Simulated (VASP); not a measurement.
**MoH3: single point with PBE**

Crystal: MoH3.

```
H Mo
1.0
     2.98358    0.00200   -0.00403
    -0.04966    4.36508   -0.00618
    -0.44086   -1.99433    4.22110
H Mo
6 2
Cartesian
  0.2502 1.4982 0.3288
  0.1334 3.3878 1.2800
  1.9473 1.3989 2.9281
  0.7475 1.3832 4.0773
  1.7969 -1.0667 2.9200
  1.5633 0.4580 1.2715
  0.3859 0.1651 2.7618
  1.6560 2.2654 1.2780
```

| Item | Value |
| --- | --- |
| Program | VASP 6.6.1 |
| Task | single point |
| Functional | PBE |
| Potentials or basis | VASP PAW PBE potentials, release 64 (H, Mo_sv) |
| Cutoff | 520 eV |
| k mesh | 10 × 8 × 8 |
| Occupations | gaussian, width 0.1 eV |
| Spin | no spin polarisation |
| Dipole correction | no |
| Further INCAR settings | ALGO = Normal; EDIFF = 1e-07; NBANDS = 27 |

```yaml
Pressure: 0.0 GPa
Largest_force: 0.009 eV/Å
Band_gap_on_the_k_mesh: zero (bands 17 and 18 overlap by 1.38 eV)
```

Forces in eV/Å, atoms in the order of the input:
```
H   -0.001 -0.003 -0.002
H   -0.002  0.004 -0.004
H   -0.001  0.002  0.008
H    0.000  0.006 -0.002
H    0.001 -0.003  0.003
H    0.001 -0.007 -0.003
Mo   0.000  0.000 -0.002
Mo   0.003  0.000  0.002
```

Levels at points of the mesh, in eV from the Fermi level:
```
           k point  band 13  band 14  band 15  band 16  band 17  band 18  band 19  band 20  band 21  band 22
(0.00, 0.00, 0.00)    -4.42    -3.17    -2.11    -0.72    -0.03     0.63     1.15     1.49     1.74     4.01
(0.50, 0.00, 0.00)    -5.30    -3.35    -2.10    -0.69     0.84     1.12     1.56     2.67     3.35     4.37
(0.00, 0.50, 0.00)    -4.29    -2.43    -1.93    -1.39    -0.62    -0.55     0.69     1.21     1.38     3.59
(0.50, 0.50, 0.00)    -5.01    -2.92    -2.17    -1.80    -0.79     0.15     1.90     2.16     3.87     4.19
(0.00, 0.00, 0.50)    -4.51    -3.55    -2.30    -1.67    -0.76     0.38     0.55     1.37     1.63     4.34
(0.50, 0.00, 0.50)    -5.45    -4.01    -2.52    -1.91    -0.46     0.53     1.07     2.53     3.64     4.77
(0.00, 0.50, 0.50)    -4.21    -3.98    -2.04    -0.81    -0.74    -0.48     0.86     1.18     1.32     4.29
(0.50, 0.50, 0.50)    -4.43    -3.70    -2.32    -1.65    -0.17     0.17     1.34     1.96     3.61     4.06
```

Wall time 5.2 min on 1 thread of Intel(R) Xeon(R) Platinum 8259CL CPU @ 2.50GHz (Skylake/Cascade Lake), with other jobs on the host, peak memory 0.46 GiB.
